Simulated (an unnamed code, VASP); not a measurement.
## One calculation of MgSe, two programs

```xyz
2
Lattice="0.0000 2.9550 2.9550 2.9550 0.0000 2.9550 2.9550 2.9550 0.0000" Properties=species:S:1:pos:R:3 pbc="T T T"
Mg    0.0000    0.0000    0.0000
Se    1.4775    1.4775    1.4775
```

Alike in both runs: task single point; functional LDA; k mesh 6 × 6 × 6; occupations gaussian, width 0.1 eV; no spin polarisation.

|  | VASP | unnamed code |
| --- | --- | --- |
| version | VASP 6.6.1 | unnamed code |
| potentials or method | VASP PAW LDA potentials, release 64 (Mg, Se), cutoff 600 eV | scalar-relativistic, plane waves, PAW |
| valence electrons in the cell | 8 | 26 |

```tsv
	VASP	unnamed code	unnamed code less VASP
gap on the k mesh at the Fermi level (eV)	2.48	2.46	-0.018
least direct gap on the mesh (eV)	2.48	2.46	-0.018
pressure (GPa)	-1.1	-0.9	+0.15
```

LDA's correlation is that of Perdew and Zunger in VASP and of Perdew and Wang (1992) in the unnamed code. VASP's potentials hold 8 valence electrons a cell and the unnamed code's 26, so a difference there can come from the potentials and not from the codes.

How long it took:

|  | VASP | unnamed code |
| --- | --- | --- |
| wall time | not given | 0.25 s |
| run on | 1 core | 4 threads |
| processor | Intel Xeon 8259CL | AMD EPYC 9R45 (Zen 5) |
| launch command | `mpirun -np 1 vasp_std > vasp.out` | `dft run input.yaml --threads 4 --pin off --max-ram 10240MiB --backend cpu --events-out ev --progress --plain --runs-dir out` |

Each time is that of a single run on a host shared with other jobs, which can slow it. A time includes anything else that the run computed. The unnamed code was a development build.
